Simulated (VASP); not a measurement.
# Se (P3_121) in VASP: phonons with PBE+D3(BJ)

Aim: the phonons of Se with PBE+D3(BJ).

All numbers are computed with VASP 6.6.1; they aren't measurements. Logs are shortened: lines on timing, memory, paths and dates and some standing lists are left out, and cuts for length are marked.

**1. The cell of the first run**

Symmetry: P3_121, No. 152, trigonal system. Conventional cell: a = 4.067 Å, b = 4.067 Å, c = 5.129 Å, α = 90.00°, β = 90.00°, γ = 120.00°. Se (site symmetry 2) has 6 Se at 2.44 to 3.20 Å within 3.2 Å.

**2. Phonons, PBE+D3(BJ)**

File INCAR:

```
SYSTEM = Se
PREC     = Accurate       ! precision mode
ENCUT    = 500            ! plane-wave cutoff, eV
EDIFF    = 1E-8           ! SCF threshold, eV
ISMEAR   = 0              ! smearing method
SIGMA    = 0.01           ! smearing width, eV
LREAL    = .False.        ! projectors in reciprocal space
LASPH    = .True.         ! aspherical terms in the spheres
NELM     = 120            ! most SCF steps
ALGO     = Normal         ! electronic algorithm
ISIF     = 2              ! what is computed and relaxed
LWAVE    = .False.        ! write WAVECAR
LCHARG   = .True.         ! write CHGCAR
GGA      = PE             ! functional
IVDW     = 12             ! dispersion correction
NBANDS   = 16             ! bands
IBRION   = 6              ! ionic algorithm
NFREE    = 2            
POTIM    = 0.015          ! step
NSW      = 1              ! ionic steps
GGA_COMPAT= .False.
```

File KPOINTS:

```
Automatic mesh
0
Gamma
  12 12 8
  0 0 0
```

File POSCAR:

```
Se
1.0
    4.0669563904      0.0000000000      0.0000000000
   -2.0334781952      3.5220875502      0.0000000000
    0.0000000000      0.0000000000      5.1287646854
Se
3
Direct
    0.2473598556      0.0000000000      0.3333333333
    0.0000000000      0.2473598556      0.6666666667
    0.7526401444      0.7526401444      0.0000000000
```

Potentials or basis: VASP PAW PBE potentials, release 64 (Se).

Started as:

```console
$ cat potpaw_PBE.64/Se/POTCAR > POTCAR
$ mpirun -np 1 vasp_std > vasp.out
```

OUTCAR:

```text
SYSTEM = Se
   PREC = Accurate
   ENCUT = 500
   EDIFF = 1E-8
   ISMEAR = 0
   LREAL = .False.
   LASPH = .True.
   NELM = 120
   ISIF = 2
   GGA = PE
   IVDW = 12
   IBRION = 6
   NFREE = 2
   POTIM = 0.015
   NSW = 1
 IVDW          = 12

 ion  position               nearest neighbor table
   1  0.247  0.000  0.333-   3 2.44   2 2.44
   2  0.000  0.247  0.667-   3 2.44   1 2.44
   3  0.753  0.753  0.000-   1 2.44   2 2.44

  LATTYP: Found a hexagonal cell.
 ALAT       =     4.0669563904
 C/A-ratio  =     1.2610818000

  Lattice vectors:

 A1 = (   4.0669563904,   0.0000000000,   0.0000000000)
 A2 = (  -2.0334781952,   3.5220875502,   0.0000000000)
 A3 = (   0.0000000000,   0.0000000000,   5.1287646854)

Analysis of symmetry for initial positions (statically):
=====================================================================
 Subroutine PRICEL returns:
 Original cell was already a primitive cell.

 Routine SETGRP: Setting up the symmetry group for a
 hexagonal supercell.

 Subroutine GETGRP returns: Found  6 space group operations
 (whereof  2 operations were pure point group operations)
 out of a pool of 24 trial point group operations.

The static configuration has the point symmetry C_2 .
 The point group associated with its full space group is D_3 .

Analysis of symmetry for dynamics (positions and initial velocities):
=====================================================================
 Subroutine PRICEL returns:
 Original cell was already a primitive cell.

 Routine SETGRP: Setting up the symmetry group for a
 hexagonal supercell.

 Subroutine GETGRP returns: Found  6 space group operations
 (whereof  2 operations were pure point group operations)
 out of a pool of 24 trial point group operations.

The dynamic configuration has the point symmetry C_2 .
 The point group associated with its full space group is D_3 .

 Subroutine INISYM returns: Found  6 space group operations
 (whereof  2 operations are pure point group operations),
 and found     1 'primitive' translations

[... 129 lines left out ...]
 Gauss-broadening in eV      SIGMA  =   0.01
  energy-cutoff  :      500.00
  volume of cell :       73.47
 maximum number of plane-waves:      1890
 NGX is ok and might be reduce to    30

--------------------------------------- Ionic step        1  -------------------------------------------

 number of electron      17.9999998 magnetization

 Free energy of the ion-electron system (eV)
  ---------------------------------------------------
  ext. energy  EPLUGINS =         0.00000000
  ---------------------------------------------------
  free energy    TOTEN  =       -10.42316236 eV

  energy without entropy =      -10.42316236  energy(sigma->0) =      -10.42316236

------------------------ aborting loop because EDIFF is reached ----------------------------------------

 Edisp (eV)   -1.06896

 E8    (eV) :    -0.4417
[... 237 lines left out ...]
--------------------------------------- Ionic step        7  -------------------------------------------

 number of electron      17.9999998 magnetization

 Free energy of the ion-electron system (eV)
  ---------------------------------------------------
  ext. energy  EPLUGINS =         0.00000000
  ---------------------------------------------------
  free energy    TOTEN  =       -10.42230199 eV

  energy without entropy =      -10.42230199  energy(sigma->0) =      -10.42230199

 E-fermi :   3.8248     XC(G=0):  -9.4339

 val. band max:        3.7145309460   @ k =  -0.5833   0.4167   0.5000
 cond. band min:       4.2009470814   @ k =   0.3333   0.3333   0.5000
 fundamental gap:      0.4864161354
 Fermi energy:         3.8247748913

 k-point     1 :       0.0000    0.0000    0.0000
  band No.  band energies     occupation
      1     -12.2727      2.00000
      2      -8.2561      2.00000
      3      -8.2011      2.00000
      4       0.0424      2.00000
      5       0.2445      2.00000
      6       0.2497      2.00000
[... 433 lines left out ...]
      3      -7.4758      2.00000
      4      -0.9048      2.00000
      5      -0.6230      2.00000
      6       0.2667      2.00000
[... 8 lines left out ...]
     15      11.4951      0.00000
     16      12.2423      0.00000

 [... further k-points ...]

------------------------ aborting loop because EDIFF is reached ----------------------------------------

 Edisp (eV)   -1.06895

 E8    (eV) :    -0.4417
[... 26 lines left out ...]
  FREE ENERGIE OF THE ION-ELECTRON SYSTEM (eV)
  ---------------------------------------------------
  free  energy   TOTEN  =       -11.4912562334 eV

  energy  without entropy=      -11.4912562334  energy(sigma->0) =      -11.49125623

 INTERNAL STRAIN TENSORS FROM DISPLACED ATOMS
 ============================================

 INTERNAL STRAIN TENSOR FOR ION    1 for displacements in x,y,z  (eV/Angst):
          X           Y           Z          XY          YZ          ZX
  --------------------------------------------------------------------------------
  x   -10.02912    -3.77173    -8.12854     0.00000    -3.65756     0.00000
  y    -0.00000    -0.00000     0.00000    -3.12838     0.00000    -3.65619
  z    -0.00000     0.00000    -0.00000    -3.22389     0.00000    -8.28441

 INTERNAL STRAIN TENSOR FOR ION    3 for displacements in x,y,z  (eV/Angst):
          X           Y           Z          XY          YZ          ZX
  --------------------------------------------------------------------------------
  x     5.01432     1.88610     4.06427     2.70939     1.82775     3.16695
  y     3.26655     8.68534     7.03952     1.56443    -3.16695     1.82913
  z     2.79197    -2.79197     0.00000     1.61194     7.17450     4.14220

 Eigenvectors and eigenvalues of the dynamical matrix
 ----------------------------------------------------

   1 f  =    6.126383 THz    38.493201 2PiTHz  204.354149 cm-1    25.336674 meV
             X         Y         Z           dx          dy          dz
      1.006002  0.000000  1.709588     0.089100   -0.154644   -0.672857
     -0.503001  0.871223  3.419176    -0.178476    0.000199    0.672078
      1.530477  2.650864  0.000000     0.089410    0.154505    0.000779
[... 43 lines left out ...]
   9 f/i=    0.000249 THz     0.001562 2PiTHz    0.008291 cm-1     0.001028 meV
             X         Y         Z           dx          dy          dz
      1.006002  0.000000  1.709588    -0.328408   -0.474855   -0.000023
     -0.503001  0.871223  3.419176    -0.328430   -0.474844    0.000025
      1.530477  2.650864  0.000000    -0.328410   -0.474831   -0.000002

 ELASTIC MODULI CONTR FROM IONIC RELAXATION (kBar)
 Direction    XX          YY          ZZ          XY          YZ          ZX
 --------------------------------------------------------------------------------
 XX        -408.2186   -180.5022   -346.7495     -0.0000   -158.0119     -0.0000
 YY        -180.5022   -408.2186   -346.7495      0.0000    158.0119      0.0000
 ZZ        -346.7495   -346.7495   -408.4627     -0.0000     -0.0000     -0.0000
 XY           0.0000      0.0000     -0.0000   -113.8582     -0.0000   -158.0120
 YZ        -158.0119    158.0119      0.0000     -0.0000   -275.0927     -0.0000
 ZX           0.0000      0.0000      0.0000   -158.0120     -0.0000   -275.0930
 --------------------------------------------------------------------------------
```

stdout:

```text
POSCAR found type information on POSCAR Se
 POSCAR found :  1 types and       3 ions
 scaLAPACK will be used
 LDA part: xc-table for (Slater+PW92), standard interpolation
 POSCAR, INCAR and KPOINTS ok, starting setup
 FFT: planning ... GRIDC
 FFT: planning ... GRID_SOFT
 FFT: planning ... GRID
 WAVECAR not read
 entering main loop
 Found     3 degrees of freedom:
 Finite differences POTIM= 0.01500 DOF=   3
 bond charge predicted
 Finite differences progress:
 bond charge predicted
 Finite differences progress:
 bond charge predicted
 Finite differences progress:
 bond charge predicted
 Finite differences progress:
 bond charge predicted
 Finite differences progress:
 bond charge predicted
 Finite differences progress:
```

Wall time 12 min (1 thread of Intel Xeon 6975P-C (Granite Rapids), shared host); peak memory 0.87 GiB.

Results:

```yaml
Highest_phonon_frequency_at_Γ: 204 cm⁻¹
Dispersion_energy_per_atom: -0.356 eV
```

Phonon frequencies in cm⁻¹ (negative: imaginary):
| q point | frequencies |
| --- | --- |
| (0.000, 0.000, 0.000) | 0 0 0 125 138 138 191 204 204 |
